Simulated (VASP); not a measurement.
# As in VASP: single point with PBEsol+D4

Aim: the single point of As with PBEsol+D4.

Program: VASP 6.6.1. These are calculated values, not measurements. Logs are shortened: lines on timing, memory, paths and dates and some standing lists are left out, and cuts for length are marked.

## 1. The cell of the first run

The cell holds a sheet with vacuum, 2 atoms: a = 3.526 Å, b = 3.526 Å, c = 26.600 Å, α = 90.00°, β = 90.00°, γ = 120.00°.

## 2. Single point, PBEsol+D4

Input file INCAR:

```
ALGO = Normal ; DIPOL = 0.5 0.5 0.289
EDIFF = 1E-6 ; ENCUT = 400
GGA = PS ; GGA_COMPAT = False
IDIPOL = 3 ; ISIF = 2
ISMEAR = 0 ; IVDW = 13
LASPH = True ; LCHARG = False
LDIPOL = True ; LREAL = False
LWAVE = False ; NBANDS = 12
NELM = 120 ; NELMDL = -8
PREC = Accurate ; SIGMA = 0.03
```

Input file KPOINTS:

```
k-points
0
Gamma
  12 12 1
```

Input file POSCAR:

```
As
1.0
    3.5256609947      0.0000000000      0.0000000000
   -1.7628304973      3.0533119865      0.0000000000
    0.0000000000      0.0000000000     26.6000000028
As
2
Direct
    0.3333333333      0.6666666667      0.2632802944
    0.6666666667      0.3333333333      0.3156670740
```

Potentials or basis: VASP PAW PBE potentials, release 64 (As).

Command:

```bash
cat potpaw_PBE.64/As/POTCAR > POTCAR
mpirun -np 1 vasp_std > vasp.out
```

OUTCAR:

```text
EDIFF = 1E-6
   ENCUT = 400
   GGA = PS
   ISIF = 2
   ISMEAR = 0
   IVDW = 13
   LASPH = True
   LREAL = False
   NELM = 120
   NELMDL = -8
   PREC = Accurate

 ion  position               nearest neighbor table
   1  0.333  0.667  0.263-   2 2.47   2 2.47   2 2.47
   2  0.667  0.333  0.316-   1 2.47   1 2.47   1 2.47

  LATTYP: Found a hexagonal cell.
 ALAT       =     3.5256609947
 C/A-ratio  =     7.5446845408

  Lattice vectors:

 A1 = (   3.5256609947,   0.0000000000,   0.0000000000)
 A2 = (  -1.7628304973,   3.0533119865,   0.0000000000)
 A3 = (   0.0000000000,   0.0000000000,  26.6000000028)

Analysis of symmetry for initial positions (statically):
=====================================================================
 Subroutine PRICEL returns:
 Original cell was already a primitive cell.

 Routine SETGRP: Setting up the symmetry group for a
 hexagonal supercell.

 Subroutine GETGRP returns: Found 12 space group operations
 (whereof  6 operations were pure point group operations)
 out of a pool of 24 trial point group operations.

The static configuration has the point symmetry C_3v.
 The point group associated with its full space group is D_3d.

Analysis of symmetry for dynamics (positions and initial velocities):
=====================================================================
 Subroutine PRICEL returns:
 Original cell was already a primitive cell.

 Routine SETGRP: Setting up the symmetry group for a
 hexagonal supercell.

 Subroutine GETGRP returns: Found 12 space group operations
 (whereof  6 operations were pure point group operations)
 out of a pool of 24 trial point group operations.

The dynamic configuration has the point symmetry C_3v.
 The point group associated with its full space group is D_3d.

 Subroutine INISYM returns: Found 12 space group operations
 (whereof  6 operations are pure point group operations),
 and found     1 'primitive' translations

----------------------------------------------------------------------------------------

                                     Primitive cell

  volume of cell :     286.3475

  direct lattice vectors                    reciprocal lattice vectors
     3.525660995  0.000000000  0.000000000     0.283634757  0.163756603  0.000000000
    -1.762830497  3.053311986  0.000000000     0.000000000  0.327513207  0.000000000
     0.000000000  0.000000000 26.600000003     0.000000000  0.000000000  0.037593985

  length of vectors
     3.525660995  3.525660995 26.600000003     0.327513207  0.327513207  0.037593985

  position of ions in fractional coordinates (direct lattice)
     0.333333333  0.666666667  0.263280294
     0.666666667  0.333333333  0.315667074

  ion indices of the primitive-cell ions
   primitive index   ion index
                 1           1
                 2           2

----------------------------------------------------------------------------------------

 KPOINTS: k-points

Automatic generation of k-mesh.
 Grid dimensions read from file:
 generate k-points for:   12   12    1

 Generating k-lattice:

  Cartesian coordinates                     Fractional coordinates (reciprocal lattice)
     0.023636230  0.013646384  0.000000000     0.083333333  0.000000000  0.000000000
     0.000000000  0.027292767  0.000000000     0.000000000  0.083333333  0.000000000
     0.000000000  0.000000000  0.037593985     0.000000000  0.000000000  1.000000000

  Length of vectors
     0.027292767  0.027292767  0.037593985

  Shift w.r.t. Gamma in fractional coordinates (k-lattice)
     0.000000000  0.000000000  0.000000000

 Subroutine IBZKPT returns following result:
 ===========================================

 Found     19 irreducible k-points:

 Following reciprocal coordinates:
            Coordinates               Weight
  0.000000  0.000000  0.000000      1.000000
  0.083333  0.000000  0.000000      6.000000
  0.166667  0.000000  0.000000      6.000000
  0.250000  0.000000  0.000000      6.000000
  0.333333  0.000000  0.000000      6.000000
  0.416667  0.000000  0.000000      6.000000
[... 11 lines left out ...]
  0.333333  0.250000  0.000000     12.000000
  0.333333  0.333333  0.000000      2.000000
   k-points           NKPTS =     19   k-points in BZ     NKDIM =     19   number of bands    NBANDS=     12
   number of dos      NEDOS =    301   number of ions     NIONS =      2
   total plane-waves  NPLWV = 103680
   dimension x,y,z NGX =    24 NGY =   24 NGZ =  180
   dimension x,y,z NGXF=    48 NGYF=   48 NGZF=  360
   ions per type =               2
   NGX,Y,Z   is equivalent  to a cutoff of  11.32, 11.32, 11.25 a.u.
   NGXF,Y,Z  is equivalent  to a cutoff of  22.63, 22.63, 22.50 a.u.
 SYSTEM =  unknown system
   PREC   = accura    normal or accurate (medium, high low for compatibility)
   ISTART =      0    job   : 0-new  1-cont  2-samecut
   ICHARG =      2    charge: 1-file 2-atom 10-const
   ISPIN  =      1    spin polarized calculation?
   LNONCOLLINEAR =      F non collinear calculations
   LSORBIT =      F    spin-orbit coupling
   LASPH  =      T    aspherical Exc in radial PAW
   ENCUT  =  400.0 eV  29.40 Ry    5.42 a.u.   5.75  5.75 43.38*2*pi/ulx,y,z
   NELM   =    120;   NELMIN=  2; NELMDL= -8     # of ELM steps
   EDIFF  = 0.1E-05   stopping-criterion for ELM
   LREAL  =      F    real-space projection
   EDIFFG = 0.1E-04   stopping-criterion for IOM
   NSW    =      0    number of steps for IOM
   IBRION =     -1    ionic relax: 0-MD 1-quasi-New 2-CG
   NFREE  =      0    steps in history (QN), initial steepest desc. (CG)
   ISIF   =      2    stress and relaxation
   ISYM   =      2    0-nonsym 1-usesym 2-fastsym
   POTIM  = 0.5000    time-step for ionic-motion
   TEBEG  =    0.0;   TEEND  =   0.0 temperature during run
   PSTRESS=    0.0 pullay stress
   NELECT =      10.0000    total number of electrons
   NUPDOWN=      -1.0000    fix difference up-down
   EMIN   =  10.00;   EMAX   =-10.00  energy-range for DOS
   EFERMI =   0.00;   METHOD = LEGACY
   ISMEAR =     0;   SIGMA  =   0.03  broadening in eV -4-tet -1-fermi 0-gaus
   EFERMI_NEDOS =   21; number of points for ismear=-14 and -15
   IALGO  =     38    algorithm
   IMIX   =      4    mixing-type and parameters
     AMIX     =   0.40;   BMIX     =  1.00
     AMIX_MAG =   1.60;   BMIX_MAG =  1.00
  volume/ion in A,a.u.               =     143.17       966.18
  Fermi-wavevector in a.u.,A,eV,Ry     =   0.535111  1.011213  3.895941  0.286344
  Thomas-Fermi vector in A             =   1.559825
   LORBIT       =      0    0 simple, 1 ext, 2 COOP (PROOUT), +10 PAW based schemes
   GGA     = PS    functional components
   LHFCALC =     F    Hartree Fock is set to
   AEXX    =    0.0000 exact exchange contribution
   IVDW    =    13    specifies the selected vdW correction
   LEPSILON=     F    determine dielectric tensor
   LRPA    =     F    only Hartree local field effects (RPA)
 non-spin polarized calculation
 Gauss-broadening in eV      SIGMA  =   0.03
  energy-cutoff  :      400.00
  volume of cell :      286.35
 maximum number of plane-waves:      5225
 NGX is ok and might be reduce to    24

 dipolmoment           0.000000      0.000000     -0.000006 electrons x Angstroem

 number of electron      10.0000003 magnetization

 dipolmoment           0.000000      0.000000      0.000001 electrons x Angstroem

 Free energy of the ion-electron system (eV)
  ---------------------------------------------------
  ext. energy  EPLUGINS =         0.00000000
  ---------------------------------------------------
  free energy    TOTEN  =       -10.00898508 eV

  energy without entropy =      -10.00898508  energy(sigma->0) =      -10.00898508

 E-fermi :  -3.6334     XC(G=0):  -2.0063

 val. band max:       -3.7956309352   @ k =   0.0000   0.0000   0.0000
 cond. band min:      -2.3626792544   @ k =   0.3333   0.0000   0.0000
 fundamental gap:      1.4329516807
 Fermi energy:        -3.6334105439

 k-point     1 :       0.0000    0.0000    0.0000
  band No.  band energies     occupation
      1     -17.8044      2.00000
      2     -11.2140      2.00000
      3      -4.6445      2.00000
      4      -3.7956      2.00000
      5      -3.7956      2.00000
      6      -1.6661      0.00000
      7      -0.2421      0.00000
      8      -0.2421      0.00000
      9       0.9873      0.00000
     10       1.2523      0.00000
     11       1.6441      0.00000
     12       1.9269      0.00000

 k-point     2 :       0.0833    0.0000    0.0000
  band No.  band energies     occupation
      1     -17.7059      2.00000
      2     -11.1852      2.00000
      3      -4.7607      2.00000
      4      -4.5892      2.00000
      5      -4.0252      2.00000
      6      -1.0785      0.00000
      7      -0.3214      0.00000
      8      -0.0101      0.00000
      9       1.1352      0.00000
     10       1.3657      0.00000
     11       1.7553      0.00000
     12       2.0434      0.00000

 k-point     3 :       0.1667    0.0000    0.0000
  band No.  band energies     occupation
      1     -17.4131      2.00000
      2     -11.1470      2.00000
      3      -6.2153      2.00000
      4      -4.5274      2.00000
      5      -4.4590      2.00000
      6      -1.5668      0.00000
      7       0.4318      0.00000
      8       0.4391      0.00000
      9       1.4914      0.00000
     10       1.7274      0.00000
     11       2.0877      0.00000
     12       2.3791      0.00000

 k-point     4 :       0.2500    0.0000    0.0000
  band No.  band energies     occupation
      1     -16.9355      2.00000
      2     -11.2795      2.00000
      3      -7.3499      2.00000
      4      -5.0524      2.00000
      5      -4.4090      2.00000
      6      -2.1954      0.00000
      7       0.5362      0.00000
      8       0.7274      0.00000
      9       1.8378      0.00000
     10       2.2671      0.00000
     11       2.6357      0.00000
     12       2.8959      0.00000

 k-point     5 :       0.3333    0.0000    0.0000
  band No.  band energies     occupation
      1     -16.2992      2.00000
      2     -11.8322      2.00000
      3      -7.8044      2.00000
      4      -5.4759      2.00000
      5      -4.7232      2.00000
      6      -2.3627      0.00000
      7      -0.0776      0.00000
      8       0.8024      0.00000
      9       2.5476      0.00000
     10       2.7304      0.00000
     11       3.3024      0.00000
     12       3.6595      0.00000
[... 153 lines left out ...]
      1     -14.8674      2.00000
      2     -13.2740      2.00000
      3      -7.8950      2.00000
      4      -6.5207      2.00000
      5      -5.6035      2.00000
      6      -1.3472      0.00000
      7      -0.1293      0.00000
      8       0.2962      0.00000
      9       2.8509      0.00000
     10       4.9796      0.00000
     11       5.1233      0.00000
     12       5.3032      0.00000

 k-point    17 :       0.2500    0.2500    0.0000
  band No.  band energies     occupation
      1     -15.3505      2.00000
      2     -12.6535      2.00000
      3      -7.8879      2.00000
      4      -7.0594      2.00000
      5      -5.0231      2.00000
      6      -1.3861      0.00000
      7      -0.4306      0.00000
      8       1.2185      0.00000
      9       3.7013      0.00000
     10       3.7939      0.00000
     11       4.3463      0.00000
     12       4.6534      0.00000

 k-point    18 :       0.3333    0.2500    0.0000
  band No.  band energies     occupation
      1     -14.6586      2.00000
      2     -13.3520      2.00000
      3      -8.3315      2.00000
      4      -6.5281      2.00000
      5      -5.5509      2.00000
      6      -1.8137      0.00000
      7       0.2049      0.00000
      8       0.9080      0.00000
      9       3.9298      0.00000
     10       4.5282      0.00000
     11       4.8684      0.00000
     12       5.3958      0.00000

 k-point    19 :       0.3333    0.3333    0.0000
  band No.  band energies     occupation
      1     -13.9841      2.00000
      2     -13.9841      2.00000
      3      -8.5910      2.00000
      4      -6.0121      2.00000
      5      -6.0121      2.00000
      6      -2.0897      0.00000
      7       0.7345      0.00000
      8       0.7345      0.00000
      9       4.2127      0.00000
     10       5.2914      0.00000
     11       5.2915      0.00000
     12       5.9808      0.00000

------------------------ aborting loop because EDIFF is reached ----------------------------------------

 vacuum level on the upper side and lower side of the slab       (xc-potential included)        -0.007        -0.007

  DFT-D4 for vdW energy calculation

  Edisp (eV):   -0.23722

  FORCE on cell =-STRESS in cart. coord.  units (eV):
  Direction    XX          YY          ZZ          XY          YZ          ZX
  --------------------------------------------------------------------------------------
  -------------------------------------------------------------------------------------
  Total       0.11115     0.11115     0.16087     0.00000     0.00000     0.00000
  in kB       0.62189     0.62189     0.90012     0.00000     0.00000     0.00000
  external pressure =        0.71 kB  Pullay stress =        0.00 kB

 VOLUME and BASIS-vectors are now :
 -----------------------------------------------------------------------------
  energy-cutoff  :      400.00
  volume of cell :      286.35
      direct lattice vectors                 reciprocal lattice vectors
     3.525660995  0.000000000  0.000000000     0.283634757  0.163756603  0.000000000
    -1.762830497  3.053311986  0.000000000     0.000000000  0.327513207  0.000000000
     0.000000000  0.000000000 26.600000003     0.000000000  0.000000000  0.037593985

 POSITION                                       TOTAL-FORCE (eV/Angst)
 -----------------------------------------------------------------------------------
     -0.00000      2.03554      7.00326        -0.000000      0.000000     -0.119419
      1.76283      1.01777      8.39674         0.000000     -0.000000      0.119419
 -----------------------------------------------------------------------------------
    total drift:                               -0.000000     -0.000000      0.000010

  FREE ENERGIE OF THE ION-ELECTRON SYSTEM (eV)
  ---------------------------------------------------
  free  energy   TOTEN  =       -10.2462100740 eV

  energy  without entropy=      -10.2462100740  energy(sigma->0) =      -10.24621007

 vacuum level on the upper side and lower side of the slab         1.459         1.458
```

Wall time 81 s (1 thread of Intel Xeon (Emerald Rapids), shared host); peak memory 0.3 GiB.

Results:

```yaml
Free_energy: -10.2462 eV
Largest_force: 0.119 eV/Å
Band_gap_on_the_k_mesh: 1.43 eV (least direct gap 2.13 eV)
Dispersion_energy_per_atom: -0.119 eV
```

Forces in eV/Å, atoms in the order of the input:
```
As   0.000  0.000 -0.119
As   0.000  0.000  0.119
```

Caveat: the PAW data sets were made with another functional, which shifts forces and pressure a little.
